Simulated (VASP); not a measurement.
# Fe (Fd-3m) in VASP: further runs

The runs below take Fe through single point, relaxation of cell and atoms, with PBEsol.

All numbers are computed with VASP 6.6.1; they aren't measurements. Logs are shortened: lines on timing, memory, paths and dates and some standing lists are left out, and cuts for length are marked.

## Step 1: The cell of the first run

It takes space group Fd-3m (No. 227, cubic). The conventional cell has a = 4.807 Å, b = 4.807 Å, c = 4.807 Å, α = 90.00°, β = 90.00°, γ = 90.00°. Fe (site symmetry -43m) has 4 Fe at 2.08 Å within 2.8 Å.

## Step 2: Single point, PBEsol

Contents of INCAR:

```
SYSTEM = Fe
ALGO = Normal
EDIFF = 1E-6
ENCUT = 520
GGA = PS
ISIF = 2
ISMEAR = -1
LASPH = .True.
LCHARG = .False.
LREAL = .False.
LWAVE = .False.
NBANDS = 15
NELM = 80
PREC = Accurate
SIGMA = 0.1
```

Contents of KPOINTS:

```
k-points
0
Gamma
  11 11 11
  0 0 0
```

Contents of POSCAR:

```
Fe
1.0
    0.0000000000      2.4033847399      2.4033847399
    2.4033847399      0.0000000000      2.4033847399
    2.4033847399      2.4033847399      0.0000000000
Fe
2
Direct
    0.1250000000      0.1250000000      0.1250000000
    0.8750000000      0.8750000000      0.8750000000
```

Potentials or basis: VASP PAW PBE potentials, release 64 (Fe).

The run is started by

```sh
cat potpaw_PBE.64/Fe/POTCAR > POTCAR
mpirun -np 1 vasp_std > vasp.out
```

OUTCAR:

```text
SYSTEM = Fe
   EDIFF = 1E-6
   ENCUT = 520
   GGA = PS
   ISIF = 2
   ISMEAR = -1
   LASPH = .True.
   LREAL = .False.
   NELM = 80
   PREC = Accurate

 ion  position               nearest neighbor table
   1  0.125  0.125  0.125-   2 2.08   2 2.08   2 2.08   2 2.08
   2  0.875  0.875  0.875-   1 2.08   1 2.08   1 2.08   1 2.08

  LATTYP: Found a face centered cubic cell.
 ALAT       =     4.8067694798

  Lattice vectors:

 A1 = (   0.0000000000,   2.4033847399,   2.4033847399)
 A2 = (   2.4033847399,   0.0000000000,   2.4033847399)
 A3 = (   2.4033847399,   2.4033847399,   0.0000000000)

Analysis of symmetry for initial positions (statically):
=====================================================================
 Subroutine PRICEL returns:
 Original cell was already a primitive cell.

 Routine SETGRP: Setting up the symmetry group for a
 face centered cubic supercell.

 Subroutine GETGRP returns: Found 48 space group operations
 (whereof 12 operations were pure point group operations)
 out of a pool of 48 trial point group operations.

The static configuration has the point symmetry D_3d.
 The point group associated with its full space group is O_h .

Analysis of symmetry for dynamics (positions and initial velocities):
=====================================================================
 Subroutine PRICEL returns:
 Original cell was already a primitive cell.

 Routine SETGRP: Setting up the symmetry group for a
 face centered cubic supercell.

 Subroutine GETGRP returns: Found 48 space group operations
 (whereof 12 operations were pure point group operations)
 out of a pool of 48 trial point group operations.

The dynamic configuration has the point symmetry D_3d.
 The point group associated with its full space group is O_h .

 Subroutine INISYM returns: Found 48 space group operations
 (whereof 12 operations are pure point group operations),
 and found     1 'primitive' translations

----------------------------------------------------------------------------------------

                                     Primitive cell

  volume of cell :      27.7651

  direct lattice vectors                    reciprocal lattice vectors
     0.000000000  2.403384740  2.403384740    -0.208039933  0.208039933  0.208039933
     2.403384740  0.000000000  2.403384740     0.208039933 -0.208039933  0.208039933
     2.403384740  2.403384740  0.000000000     0.208039933  0.208039933 -0.208039933

  length of vectors
     3.398899295  3.398899295  3.398899295     0.360335734  0.360335734  0.360335734

  position of ions in fractional coordinates (direct lattice)
     0.125000000  0.125000000  0.125000000
     0.875000000  0.875000000  0.875000000

  ion indices of the primitive-cell ions
   primitive index   ion index
                 1           1
                 2           2

----------------------------------------------------------------------------------------

 KPOINTS: k-points

Automatic generation of k-mesh.
 Grid dimensions read from file:
 generate k-points for:   11   11   11

 Generating k-lattice:

  Cartesian coordinates                     Fractional coordinates (reciprocal lattice)
    -0.018912721  0.018912721  0.018912721     0.090909091  0.000000000  0.000000000
     0.018912721 -0.018912721  0.018912721     0.000000000  0.090909091  0.000000000
     0.018912721  0.018912721 -0.018912721     0.000000000  0.000000000  0.090909091

  Length of vectors
     0.032757794  0.032757794  0.032757794

  Shift w.r.t. Gamma in fractional coordinates (k-lattice)
     0.000000000  0.000000000  0.000000000

 Subroutine IBZKPT returns following result:
 ===========================================

 Found     56 irreducible k-points:

 Following reciprocal coordinates:
            Coordinates               Weight
  0.000000  0.000000  0.000000      1.000000
  0.090909  0.000000  0.000000      8.000000
  0.181818  0.000000  0.000000      8.000000
  0.272727  0.000000  0.000000      8.000000
  0.363636  0.000000  0.000000      8.000000
  0.454545  0.000000  0.000000      8.000000
[... 16 lines left out ...]
 -0.272727  0.181818  0.000000     24.000000
 -0.181818  0.181818  0.000000     12.000000
 [... further k-points ...]
   k-points           NKPTS =     56   k-points in BZ     NKDIM =     56   number of bands    NBANDS=     15
   number of dos      NEDOS =    301   number of ions     NIONS =      2
   total plane-waves  NPLWV =  21952
   dimension x,y,z NGX =    28 NGY =   28 NGZ =   28
   dimension x,y,z NGXF=    56 NGYF=   56 NGZF=   56
   ions per type =               2
   NGX,Y,Z   is equivalent  to a cutoff of  13.70, 13.70, 13.70 a.u.
   NGXF,Y,Z  is equivalent  to a cutoff of  27.39, 27.39, 27.39 a.u.
 SYSTEM =  Fe
   PREC   = accura    normal or accurate (medium, high low for compatibility)
   ISTART =      0    job   : 0-new  1-cont  2-samecut
   ICHARG =      2    charge: 1-file 2-atom 10-const
   ISPIN  =      1    spin polarized calculation?
   LNONCOLLINEAR =      F non collinear calculations
   LSORBIT =      F    spin-orbit coupling
   LASPH  =      T    aspherical Exc in radial PAW
   ENCUT  =  520.0 eV  38.22 Ry    6.18 a.u.   6.32  6.32  6.32*2*pi/ulx,y,z
   NELM   =     80;   NELMIN=  2; NELMDL= -5     # of ELM steps
   EDIFF  = 0.1E-05   stopping-criterion for ELM
   LREAL  =      F    real-space projection
   EDIFFG = 0.1E-04   stopping-criterion for IOM
   NSW    =      0    number of steps for IOM
   IBRION =     -1    ionic relax: 0-MD 1-quasi-New 2-CG
   NFREE  =      0    steps in history (QN), initial steepest desc. (CG)
   ISIF   =      2    stress and relaxation
   ISYM   =      2    0-nonsym 1-usesym 2-fastsym
   POTIM  = 0.5000    time-step for ionic-motion
   TEBEG  =    0.0;   TEEND  =   0.0 temperature during run
   PSTRESS=    0.0 pullay stress
   NELECT =      16.0000    total number of electrons
   NUPDOWN=      -1.0000    fix difference up-down
   EMIN   =  10.00;   EMAX   =-10.00  energy-range for DOS
   EFERMI =   0.00;   METHOD = LEGACY
   ISMEAR =    -1;   SIGMA  =   0.10  broadening in eV -4-tet -1-fermi 0-gaus
   EFERMI_NEDOS =   21; number of points for ismear=-14 and -15
   IALGO  =     38    algorithm
   IMIX   =      4    mixing-type and parameters
     AMIX     =   0.40;   BMIX     =  1.00
     AMIX_MAG =   1.60;   BMIX_MAG =  1.00
  volume/ion in A,a.u.               =      13.88        93.68
  Fermi-wavevector in a.u.,A,eV,Ry     =   1.362328  2.574426 25.251546  1.855936
  Thomas-Fermi vector in A             =   2.488827
   LORBIT       =      0    0 simple, 1 ext, 2 COOP (PROOUT), +10 PAW based schemes
   GGA     = PS    functional components
   LHFCALC =     F    Hartree Fock is set to
   AEXX    =    0.0000 exact exchange contribution
   IVDW    =     0    specifies the selected vdW correction
   LEPSILON=     F    determine dielectric tensor
   LRPA    =     F    only Hartree local field effects (RPA)
 non-spin polarized calculation
  energy-cutoff  :      520.00
  volume of cell :       27.77
 maximum number of plane-waves:       760
 NGX is ok and might be reduce to    28
   NGX = 13   NGY = 13   NGZ = 13

 number of electron      16.0000006 magnetization

 Free energy of the ion-electron system (eV)
  ---------------------------------------------------
  ext. energy  EPLUGINS =         0.00000000
  ---------------------------------------------------
  free energy    TOTEN  =       -15.34948291 eV

  energy without entropy =      -15.26929633  energy(sigma->0) =      -15.30938962

 E-fermi :   3.7863     XC(G=0): -11.9016

 val. band max:        3.7827343151   @ k =   0.2727   0.1818   0.0000
 cond. band min:       3.7940869117   @ k =   0.4545   0.3636   0.0909
 fundamental gap:      0.0113525965
 Fermi energy:         3.7862635532

 k-point     1 :       0.0000    0.0000    0.0000
  band No.  band energies     occupation
      1      -3.1060      2.00000
      2       0.8725      2.00000
      3       0.8725      2.00000
      4       1.2225      2.00000
      5       1.2225      2.00000
      6       1.2225      2.00000
      7       3.3622      1.97161
      8       3.3622      1.97161
      9       3.3622      1.97161
     10       5.0985      0.00000
     11       5.0985      0.00000
     12      18.4584      0.00000
     13      18.4584      0.00000
     14      18.4584      0.00000
     15      18.7055      0.00000

 k-point     2 :       0.0909    0.0000    0.0000
  band No.  band energies     occupation
      1      -2.9302      2.00000
      2       0.7826      2.00000
      3       0.7826      2.00000
      4       1.2329      2.00000
      5       1.3594      2.00000
      6       1.3594      2.00000
      7       3.2630      1.98938
      8       3.3490      1.97509
      9       3.3490      1.97509
     10       5.0972      0.00000
     11       5.0972      0.00000
     12      15.7175      0.00000
     13      17.4515      0.00000
     14      17.4515      0.00000
     15      18.9181      0.00000

 k-point     3 :       0.1818    0.0000    0.0000
  band No.  band energies     occupation
      1      -2.4189      2.00000
      2       0.6908      2.00000
      3       0.6908      2.00000
      4       1.2789      2.00000
      5       1.5493      2.00000
      6       1.5493      2.00000
      7       2.9841      1.99934
      8       3.3542      1.97376
      9       3.3542      1.97376
     10       5.0843      0.00000
     11       5.0843      0.00000
     12      12.8876      0.00000
     13      16.5134      0.00000
     14      16.5134      0.00000
     15      18.1141      0.00000

 k-point     4 :       0.2727    0.0000    0.0000
  band No.  band energies     occupation
      1      -1.6284      2.00000
      2       0.6906      2.00000
      3       0.6906      2.00000
      4       1.3804      2.00000
      5       1.6007      2.00000
      6       1.6007      2.00000
      7       2.5986      1.99999
      8       3.4739      1.91575
      9       3.4739      1.91575
     10       5.0395      0.00001
     11       5.0395      0.00001
     12      10.3071      0.00000
     13      15.7555      0.00000
     14      15.7555      0.00000
     15      17.4180      0.00000
[... 307 lines left out ...]
 k-point    22 :      -0.3636    0.1818    0.0000
  band No.  band energies     occupation
      1      -0.0257      2.00000
      2       0.7003      2.00000
      3       0.7882      2.00000
      4       1.1431      2.00000
      5       1.6905      2.00000
      6       1.9340      2.00000
      7       2.8813      1.99977
      8       3.3218      1.98096
      9       4.1716      0.04153
     10       4.7377      0.00015
     11       5.1690      0.00000
     12       7.1154      0.00000
     13      11.0616      0.00000
     14      13.7899      0.00000
     15      16.2241      0.00000

 k-point    23 :      -0.2727    0.1818    0.0000
  band No.  band energies     occupation
      1      -0.6116      2.00000
      2       0.5288      2.00000
      3       0.9085      2.00000
      4       1.1425      2.00000
      5       1.5632      2.00000
      6       2.0794      2.00000
      7       2.6988      1.99996
      8       3.0772      1.99834
      9       4.2138      0.02744
     10       4.4864      0.00182
     11       5.2620      0.00000
     12       9.0294      0.00000
     13      11.0514      0.00000
     14      15.0479      0.00000
     15      16.6803      0.00000

 k-point    24 :      -0.1818    0.1818    0.0000
  band No.  band energies     occupation
      1      -1.3833      2.00000
      2       0.4614      2.00000
      3       0.9094      2.00000
      4       1.2003      2.00000
      5       1.5218      2.00000
      6       2.0070      2.00000
      7       2.6854      1.99997
      8       3.0563      1.99865
      9       3.9272      0.39253
     10       4.6611      0.00032
     11       5.2672      0.00000
     12      11.3401      0.00000
     13      11.4748      0.00000
     14      16.5350      0.00000
     15      17.3112      0.00000

 [... further k-points ...]
[... 5 lines left out ...]
  --------------------------------------------------------------------------------------
  -------------------------------------------------------------------------------------
  Total       -0.2927178     -0.2927178     -0.2927178      0.0000000      0.0000000      0.0000000
  in kB      -16.8911744    -16.8911744    -16.8911744      0.0000000      0.0000000      0.0000000
  external PRESSURE =     -16.8911744 kB  Pullay stress =       0.0000000 kB

 VOLUME and BASIS-vectors are now :
 -----------------------------------------------------------------------------
  energy-cutoff  :      520.00
  volume of cell :       27.77
      direct lattice vectors                 reciprocal lattice vectors
     0.000000000  2.403384740  2.403384740    -0.208039933  0.208039933  0.208039933
     2.403384740  0.000000000  2.403384740     0.208039933 -0.208039933  0.208039933
     2.403384740  2.403384740  0.000000000     0.208039933  0.208039933 -0.208039933

 POSITION                                       TOTAL-FORCE (eV/Angst)
 -----------------------------------------------------------------------------------
      0.60085      0.60085      0.60085        -0.000000     -0.000000     -0.000000
      4.20592      4.20592      4.20592         0.000000      0.000000      0.000000
 -----------------------------------------------------------------------------------
    total drift:                                0.000000     -0.000000     -0.000000

  FREE ENERGIE OF THE ION-ELECTRON SYSTEM (eV)
  ---------------------------------------------------
  free  energy   TOTEN  =       -15.3494829063 eV

  energy  without entropy=      -15.2692963321  energy(sigma->0) =      -15.30938962
```

It took 18 s on 1 thread of AMD EPYC 9R14 (Zen 4), shared host; peak memory 0.13 GiB.

Results:

| Item | Value |
| --- | --- |
| Free energy | -15.3495 eV |
| Pressure | -1.7 GPa |
| Band gap on the k mesh | zero (band 8 reaches 4.05 eV, above the bottom of band 9 at 3.35 eV) |

Levels at points of the mesh, in eV from the Fermi level:
```csv
k point,band 5,band 6,band 7,band 8,band 9,band 10,band 11,band 12
"(0.00, 0.00, 0.00)",-2.56,-2.56,-0.42,-0.42,-0.42,1.31,1.31,14.67
```

Caveat: the PAW data sets were made with another functional, which shifts forces and pressure a little; the run has no spin polarisation. Spin polarisation is off, so any magnetic state and its effect on volume and gap are missing.

## Step 3: Relaxation of cell and atoms, PBEsol

This run uses another cell than the first one, of 15.90 Å³/atom, 1.145 times its volume.

Contents of INCAR:

```
PREC = Accurate
ENCUT = 600
EDIFF = 1E-6
ISMEAR = -1
SIGMA = 0.1
LREAL = False
LASPH = True
NELM = 60
ALGO = Normal
ISIF = 3
LWAVE = False
LCHARG = False
GGA = PS
IBRION = 2
NSW = 80
EDIFFG = -0.01
```

Contents of KPOINTS:

```
Automatic mesh
0
Gamma
  11 11 11
```

Contents of POSCAR:

```
Fe
1.0
    0.0000000000      2.5145090540      2.5145090540
    2.5145090540      0.0000000000      2.5145090540
    2.5145090540      2.5145090540      0.0000000000
Fe
2
Direct
    0.1250000000      0.1250000000      0.1250000000
    0.8750000000      0.8750000000      0.8750000000
```

Potentials or basis: VASP PAW PBE potentials, release 64 (Fe).

The run is started by

```sh
cat potpaw_PBE.64/Fe/POTCAR > POTCAR
mpirun -np 1 vasp_std > vasp.out
```

Wall time 48 s (1 thread of AMD EPYC 9R14 (Zen 4), shared host); peak memory 0.14 GiB.

Results (log left out):

```
Free energy                            : -15.3525 eV
Relaxed volume                         : 13.74 Å³/atom
Relaxed cell                           : a = 3.387 Å, b = 3.387 Å, c = 3.387 Å, α = 60.00°, β = 60.00°, γ = 60.00°
Space group after relaxing (to 0.05 Å) : Fd-3m (No. 227)
Energy gained by relaxing              : 139.0 meV/atom
Ionic steps                            : 4
Pressure after relaxing                : 0.0 GPa
Band gap on the k mesh                 : zero (band 8 reaches 4.15 eV, above the bottom of band 9 at 3.44 eV)
```

Step by step:
```tsv
step	energy change (eV)	largest force (eV/Å)	pressure (GPa)	volume (Å³)
1	0.0000	0.0000	-18.06	31.80
2	-0.0264	0.0000	27.83	24.24
3	-0.2780	0.0000	-0.54	27.55
4	-0.2781	0.0000	0.00	27.47
```

Final structure:
```
Fe
1.0
     0.00000    2.39493    2.39493
     2.39493    0.00000    2.39493
     2.39493    2.39493    0.00000
Fe
2
Direct
  0.12500 0.12500 0.12500
  0.87500 0.87500 0.87500
```

Levels at points of the mesh, in eV from the Fermi level:
| k point | band 6 | band 7 | band 8 | band 9 | band 10 | band 11 |
| --- | --- | --- | --- | --- | --- | --- |
| (0.00, 0.00, 0.00) | -2.59 | -0.43 | -0.43 | -0.43 | 1.33 | 1.33 |

Caveat: the PAW data sets were made with another functional, which shifts forces and pressure a little; the run has no spin polarisation. Spin polarisation is off, so any magnetic state and its effect on volume and gap are missing.

(Part 1 of 2 ends here.)
